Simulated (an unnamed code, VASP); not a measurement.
## BaO: VASP beside the unnamed code

```
Ba O
1.0
     0.00000    2.74505    2.74505
     2.74505    0.00000    2.74505
     2.74505    2.74505    0.00000
Ba O
1 1
Direct
  0.00000 0.00000 0.00000
  0.50000 0.50000 0.50000
```

Alike in both runs: functional PBEsol; k mesh 8 × 8 × 8; occupations gaussian, width 0.02 eV; no spin polarisation.

The unnamed code relaxed the structure, and its values are those at the end. VASP's run is a single point on that final structure, the one shown.

|  | VASP | unnamed code |
| --- | --- | --- |
| version | VASP 6.6.1 | unnamed code |
| potentials or method | VASP PAW PBE potentials, release 64 (Ba_sv, O_h) | scalar-relativistic, plane waves, PAW |
| plane-wave cutoff (eV) | 1340 | 420 |
| valence electrons in the cell | 16 | 16 |

```csv
,VASP,unnamed code,unnamed code less VASP
gap on the k mesh at the Fermi level (eV),1.77,1.84,+0.069
least direct gap on the mesh (eV),1.77,1.84,+0.069
pressure (GPa),1.9,0.0,-1.86
```

VASP's potentials were made for PBE, not for PBEsol, and the unnamed code warns of the same on its side. With one functional, cell and mesh, what is left measures potentials, basis and numerics.

Spin-orbit coupling is off throughout.

Cost of the runs:

|  | VASP | unnamed code |
| --- | --- | --- |
| wall time | not given | 3.5 s |
| run on | 1 core | 2 threads |
| processor | Intel Xeon Platinum 8375C (Ice Lake) | AMD EPYC 7R13 (Zen 3) |
| launch command | `mpirun -np 1 vasp_std > vasp.out` | `dft run input.yaml --threads 2 --pin off --max-ram 22528MiB --backend cpu --events-out ev --progress --plain --runs-dir out` |

Each time is that of a single run on a host shared with other jobs, which can slow it. The unnamed code's time covers its whole relaxation, of 7 steps. The unnamed code was a development build.
